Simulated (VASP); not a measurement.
# Co (Fd-3m) in VASP: single point with PBE

Aim: the single point of Co with PBE.

Everything below comes from runs of VASP 6.6.1. Logs are shortened: lines on timing, memory, paths and dates and some standing lists are left out, and cuts for length are marked.

## Step 1: The cell of the first run

It takes space group Fd-3m (No. 227, cubic). The conventional cell has a = 4.927 Å, b = 4.927 Å, c = 4.927 Å, α = 90.00°, β = 90.00°, γ = 90.00°. Co (site symmetry -43m) has 4 Co at 2.13 Å within 2.8 Å.

## Step 2: Single point, PBE

INCAR

```
PREC     = Accurate       # precision mode
ENCUT    = 520            # plane-wave cutoff, eV
EDIFF    = 1E-6           # SCF threshold, eV
ISMEAR   = -1             # smearing method
SIGMA    = 0.13605693000000002 # smearing width, eV
LREAL    = F              # projectors in reciprocal space
LASPH    = T              # aspherical terms in the spheres
NELM     = 100            # most SCF steps
ALGO     = Normal         # electronic algorithm
ISIF     = 2              # what is computed and relaxed
LWAVE    = F              # write WAVECAR
LCHARG   = F              # write CHGCAR
GGA      = PE             # functional
NBANDS   = 16             # bands
```

KPOINTS

```
regular mesh
0
Gamma
  9 9 9
```

POSCAR

```
Co
1.0
    0.0000000000      2.4633589298      2.4633589298
    2.4633589298      0.0000000000      2.4633589298
    2.4633589298      2.4633589298      0.0000000000
Co
2
Direct
    0.0000000000      0.0000000000      0.0000000000
    0.2500000000      0.2500000000      0.2500000000
```

Potentials or basis: VASP PAW PBE potentials, release 64 (Co).

Started as:

```console
$ cat potpaw_PBE.64/Co/POTCAR > POTCAR
$ mpirun -np 1 vasp_std > vasp.out
```

OUTCAR:

```text
PREC = Accurate
   ENCUT = 520
   EDIFF = 1E-6
   ISMEAR = -1
   LREAL = F
   LASPH = T
   NELM = 100
   ISIF = 2
   GGA = PE

 ion  position               nearest neighbor table
   1  0.000  0.000  0.000-   2 2.13   2 2.13   2 2.13   2 2.13
   2  0.250  0.250  0.250-   1 2.13   1 2.13   1 2.13   1 2.13

  LATTYP: Found a face centered cubic cell.
 ALAT       =     4.9267178596

  Lattice vectors:

 A1 = (   0.0000000000,   2.4633589298,   2.4633589298)
 A2 = (   2.4633589298,   0.0000000000,   2.4633589298)
 A3 = (   2.4633589298,   2.4633589298,   0.0000000000)

Analysis of symmetry for initial positions (statically):
=====================================================================
 Subroutine PRICEL returns:
 Original cell was already a primitive cell.

 Routine SETGRP: Setting up the symmetry group for a
 face centered cubic supercell.

 Subroutine GETGRP returns: Found 48 space group operations
 (whereof 24 operations were pure point group operations)
 out of a pool of 48 trial point group operations.

The static configuration has the point symmetry T_d .
 The point group associated with its full space group is O_h .

Analysis of symmetry for dynamics (positions and initial velocities):
=====================================================================
 Subroutine PRICEL returns:
 Original cell was already a primitive cell.

 Routine SETGRP: Setting up the symmetry group for a
 face centered cubic supercell.

 Subroutine GETGRP returns: Found 48 space group operations
 (whereof 24 operations were pure point group operations)
 out of a pool of 48 trial point group operations.

The dynamic configuration has the point symmetry T_d .
 The point group associated with its full space group is O_h .

 Subroutine INISYM returns: Found 48 space group operations
 (whereof 24 operations are pure point group operations),
 and found     1 'primitive' translations

----------------------------------------------------------------------------------------

                                     Primitive cell

  volume of cell :      29.8960

  direct lattice vectors                    reciprocal lattice vectors
     0.000000000  2.463358930  2.463358930    -0.202974887  0.202974887  0.202974887
     2.463358930  0.000000000  2.463358930     0.202974887 -0.202974887  0.202974887
     2.463358930  2.463358930  0.000000000     0.202974887  0.202974887 -0.202974887

  length of vectors
     3.483715608  3.483715608  3.483715608     0.351562817  0.351562817  0.351562817

  position of ions in fractional coordinates (direct lattice)
     0.000000000  0.000000000  0.000000000
     0.250000000  0.250000000  0.250000000

  ion indices of the primitive-cell ions
   primitive index   ion index
                 1           1
                 2           2

----------------------------------------------------------------------------------------

 KPOINTS: regular mesh

Automatic generation of k-mesh.
 Grid dimensions read from file:
 generate k-points for:    9    9    9

 Generating k-lattice:

  Cartesian coordinates                     Fractional coordinates (reciprocal lattice)
    -0.022552765  0.022552765  0.022552765     0.111111111  0.000000000  0.000000000
     0.022552765 -0.022552765  0.022552765     0.000000000  0.111111111  0.000000000
     0.022552765  0.022552765 -0.022552765     0.000000000  0.000000000  0.111111111

  Length of vectors
     0.039062535  0.039062535  0.039062535

  Shift w.r.t. Gamma in fractional coordinates (k-lattice)
     0.000000000  0.000000000  0.000000000

 Subroutine IBZKPT returns following result:
 ===========================================

 Found     35 irreducible k-points:

 Following reciprocal coordinates:
            Coordinates               Weight
  0.000000  0.000000  0.000000      1.000000
  0.111111  0.000000  0.000000      8.000000
  0.222222  0.000000  0.000000      8.000000
  0.333333  0.000000  0.000000      8.000000
  0.444444  0.000000  0.000000      8.000000
  0.111111  0.111111  0.000000      6.000000
[... 16 lines left out ...]
 -0.333333  0.333333  0.000000     12.000000
  0.444444  0.444444  0.000000      6.000000
 [... further k-points ...]
   k-points           NKPTS =     35   k-points in BZ     NKDIM =     35   number of bands    NBANDS=     16
   number of dos      NEDOS =    301   number of ions     NIONS =      2
   total plane-waves  NPLWV =  21952
   dimension x,y,z NGX =    28 NGY =   28 NGZ =   28
   dimension x,y,z NGXF=    56 NGYF=   56 NGZF=   56
   ions per type =               2
   NGX,Y,Z   is equivalent  to a cutoff of  13.36, 13.36, 13.36 a.u.
   NGXF,Y,Z  is equivalent  to a cutoff of  26.72, 26.72, 26.72 a.u.
 SYSTEM =  unknown system
   PREC   = accura    normal or accurate (medium, high low for compatibility)
   ISTART =      0    job   : 0-new  1-cont  2-samecut
   ICHARG =      2    charge: 1-file 2-atom 10-const
   ISPIN  =      1    spin polarized calculation?
   LNONCOLLINEAR =      F non collinear calculations
   LSORBIT =      F    spin-orbit coupling
   LASPH  =      T    aspherical Exc in radial PAW
   ENCUT  =  520.0 eV  38.22 Ry    6.18 a.u.   6.48  6.48  6.48*2*pi/ulx,y,z
   NELM   =    100;   NELMIN=  2; NELMDL= -5     # of ELM steps
   EDIFF  = 0.1E-05   stopping-criterion for ELM
   LREAL  =      F    real-space projection
   EDIFFG = 0.1E-04   stopping-criterion for IOM
   NSW    =      0    number of steps for IOM
   IBRION =     -1    ionic relax: 0-MD 1-quasi-New 2-CG
   NFREE  =      0    steps in history (QN), initial steepest desc. (CG)
   ISIF   =      2    stress and relaxation
   ISYM   =      2    0-nonsym 1-usesym 2-fastsym
   POTIM  = 0.5000    time-step for ionic-motion
   TEBEG  =    0.0;   TEEND  =   0.0 temperature during run
   PSTRESS=    0.0 pullay stress
   NELECT =      18.0000    total number of electrons
   NUPDOWN=      -1.0000    fix difference up-down
   EMIN   =  10.00;   EMAX   =-10.00  energy-range for DOS
   EFERMI =   0.00;   METHOD = LEGACY
   ISMEAR =    -1;   SIGMA  =   0.14  broadening in eV -4-tet -1-fermi 0-gaus
   EFERMI_NEDOS =   21; number of points for ismear=-14 and -15
   IALGO  =     38    algorithm
   IMIX   =      4    mixing-type and parameters
     AMIX     =   0.40;   BMIX     =  1.00
     AMIX_MAG =   1.60;   BMIX_MAG =  1.00
  volume/ion in A,a.u.               =      14.95       100.87
  Fermi-wavevector in a.u.,A,eV,Ry     =   1.382382  2.612323 26.000449  1.910979
  Thomas-Fermi vector in A             =   2.507078
   LORBIT       =      0    0 simple, 1 ext, 2 COOP (PROOUT), +10 PAW based schemes
   GGA     = PE    functional components
   LHFCALC =     F    Hartree Fock is set to
   AEXX    =    0.0000 exact exchange contribution
   IVDW    =     0    specifies the selected vdW correction
   LEPSILON=     F    determine dielectric tensor
   LRPA    =     F    only Hartree local field effects (RPA)
 non-spin polarized calculation
  energy-cutoff  :      520.00
  volume of cell :       29.90
 maximum number of plane-waves:       821
 NGX is ok and might be reduce to    28
   NGX = 13   NGY = 13   NGZ = 13

 number of electron      17.9999993 magnetization

 Free energy of the ion-electron system (eV)
  ---------------------------------------------------
  ext. energy  EPLUGINS =         0.00000000
  ---------------------------------------------------
  free energy    TOTEN  =       -11.52531813 eV

  energy without entropy =      -11.27087871  energy(sigma->0) =      -11.39809842

 E-fermi :   6.2580     XC(G=0): -11.3228

 val. band max:        6.2210381947   @ k =   0.3333   0.2222   0.1111
 cond. band min:       6.2604735284   @ k =  -0.3333   0.1111   0.0000
 fundamental gap:      0.0394353337
 Fermi energy:         6.2579577060

 k-point     1 :       0.0000    0.0000    0.0000
  band No.  band energies     occupation
      1      -0.5779      2.00000
      2       3.2943      2.00000
      3       3.2943      2.00000
      4       3.4492      2.00000
      5       3.4492      2.00000
      6       3.4492      2.00000
[... 8 lines left out ...]
     15      19.8167      0.00000
     16      19.8167      0.00000

 k-point     2 :       0.1111    0.0000    0.0000
  band No.  band energies     occupation
      1      -0.3358      2.00000
      2       3.1771      2.00000
      3       3.1771      2.00000
      4       3.4624      2.00000
      5       3.6204      2.00000
      6       3.6204      2.00000
[... 8 lines left out ...]
     15      20.4733      0.00000
     16      21.2434      0.00000

 k-point     3 :       0.2222    0.0000    0.0000
  band No.  band energies     occupation
      1       0.3616      2.00000
      2       3.1127      2.00000
      3       3.1127      2.00000
      4       3.5201      2.00000
      5       3.7793      2.00000
      6       3.7793      2.00000
[... 8 lines left out ...]
     15      19.7574      0.00000
     16      21.4719      0.00000

 k-point     4 :       0.3333    0.0000    0.0000
  band No.  band energies     occupation
      1       1.3940      2.00000
      2       3.1687      2.00000
      3       3.1687      2.00000
      4       3.6088      2.00000
      5       3.7439      2.00000
      6       3.7439      2.00000
[... 8 lines left out ...]
     15      19.1633      0.00000
     16      20.5070      0.00000
[... 324 lines left out ...]
 k-point    22 :      -0.4444    0.3333    0.0000
  band No.  band energies     occupation
      1       2.5783      2.00000
      2       2.8854      2.00000
      3       3.3984      2.00000
      4       3.6912      2.00000
      5       4.0673      2.00000
      6       4.4939      2.00000
[... 8 lines left out ...]
     15      16.9781      0.00000
     16      20.6129      0.00000

 k-point    23 :      -0.3333    0.3333    0.0000
  band No.  band energies     occupation
      1       2.5567      2.00000
      2       3.0806      2.00000
      3       3.2416      2.00000
      4       3.6244      2.00000
      5       3.9651      2.00000
      6       4.5290      1.99999
[... 8 lines left out ...]
     15      17.2732      0.00000
     16      23.5729      0.00000

 k-point    24 :       0.4444    0.4444    0.0000
  band No.  band energies     occupation
      1       2.5942      2.00000
      2       2.8070      2.00000
      3       3.5164      2.00000
      4       3.5164      2.00000
      5       3.8839      2.00000
      6       4.4800      2.00000
[... 8 lines left out ...]
     15      16.7007      0.00000
     16      16.7956      0.00000

 [... further k-points ...]

------------------------ aborting loop because EDIFF is reached ----------------------------------------

  FORCE on cell =-STRESS in cart. coord.  units (eV):
  Direction    XX          YY          ZZ          XY          YZ          ZX
  --------------------------------------------------------------------------------------
  -------------------------------------------------------------------------------------
  Total       -0.1194656     -0.1194656     -0.1194656      0.0000000      0.0000000     -0.0000000
  in kB       -6.4023664     -6.4023664     -6.4023664      0.0000000      0.0000000     -0.0000000
  external PRESSURE =      -6.4023664 kB  Pullay stress =       0.0000000 kB

 VOLUME and BASIS-vectors are now :
 -----------------------------------------------------------------------------
  energy-cutoff  :      520.00
  volume of cell :       29.90
      direct lattice vectors                 reciprocal lattice vectors
     0.000000000  2.463358930  2.463358930    -0.202974887  0.202974887  0.202974887
     2.463358930  0.000000000  2.463358930     0.202974887 -0.202974887  0.202974887
     2.463358930  2.463358930  0.000000000     0.202974887  0.202974887 -0.202974887

 POSITION                                       TOTAL-FORCE (eV/Angst)
 -----------------------------------------------------------------------------------
      0.00000      0.00000      0.00000         0.000000      0.000000      0.000000
      1.23168      1.23168      1.23168        -0.000000     -0.000000     -0.000000
 -----------------------------------------------------------------------------------
    total drift:                                0.000000      0.000000      0.000000

  FREE ENERGIE OF THE ION-ELECTRON SYSTEM (eV)
  ---------------------------------------------------
  free  energy   TOTEN  =       -11.5253181312 eV

  energy  without entropy=      -11.2708787062  energy(sigma->0) =      -11.39809842
```

Run time: 10 s. Hardware: 1 thread of Intel Xeon Platinum 8488C (Sapphire Rapids), shared host; peak memory 0.16 GiB.

What came out:

| Property | Result |
| --- | --- |
| Free energy | -11.5253 eV |
| Pressure | -0.6 GPa |
| Band gap on the k mesh | zero (band 9 reaches 6.69 eV, above the bottom of band 10 at 6.02 eV) |

Caveat: the run has no spin polarisation. Spin polarisation is off, so any magnetic state and its effect on volume and gap are missing.
